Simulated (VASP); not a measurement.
Set up this calculation in VASP 6.6.1, as the native input.

| Quantity | Value |
| --- | --- |
| Task | single point |
| Functional | PBE |
| Potentials or basis | VASP PAW PBE potentials, release 64 (Ra_sv, F) |
| Cutoff | 600 eV |
| k mesh | 4 × 4 × 4 |
| Occupations | gaussian, width 0.01 eV |
| Spin | no spin polarisation |
| Dipole correction | no |
| Further INCAR settings | ALGO = Normal; EDIFF = 1e-06; NBANDS = 19 |

The structure of RaF2 lies in POSCAR:

```
RaF2
1.0
    0.0000000000      3.1840005424      3.1840005424
    3.1840005424      0.0000000000      3.1840005424
    3.1840005424      3.1840005424      0.0000000000
Ra F
1 2
Direct
    0.0000000000      0.0000000000      0.0000000000
    0.2500000000      0.2500000000      0.2500000000
    0.7500000000      0.7500000000      0.7500000000
```

One way to write it, as run:

INCAR

```
SYSTEM = RaF2
PREC = Accurate ; ENCUT = 600
EDIFF = 1E-6 ; ISMEAR = 0
SIGMA = 0.01 ; LREAL = .FALSE.
LASPH = .TRUE. ; NELM = 120
ALGO = Normal ; ISIF = 2
LWAVE = .FALSE. ; LCHARG = .FALSE.
GGA = PE ; NBANDS = 19
GGA_COMPAT = .FALSE.
```

KPOINTS

```
Automatic mesh
0
G
  4 4 4
  0 0 0
```

Potentials or basis: VASP PAW PBE potentials, release 64 (Ra_sv, F).

Command:

```bash
$ cat potpaw_PBE.64/Ra_sv/POTCAR potpaw_PBE.64/F/POTCAR > POTCAR
$ mpirun -np 1 vasp_std > vasp.out
```

It gave:

```json
{"Pressure": "1.7 GPa", "Band gap on the k mesh": "6.06 eV (least direct gap 6.22 eV)"}
```

Caveat: the k points lie up to 0.43 Å⁻¹ apart; spin-orbit coupling is left out, which moves the levels of the heavy elements.

Wall time 27 s on 1 thread of Intel(R) Xeon(R) Platinum 8488C (Sapphire Rapids) (shared host), peak memory 0.21 GiB.
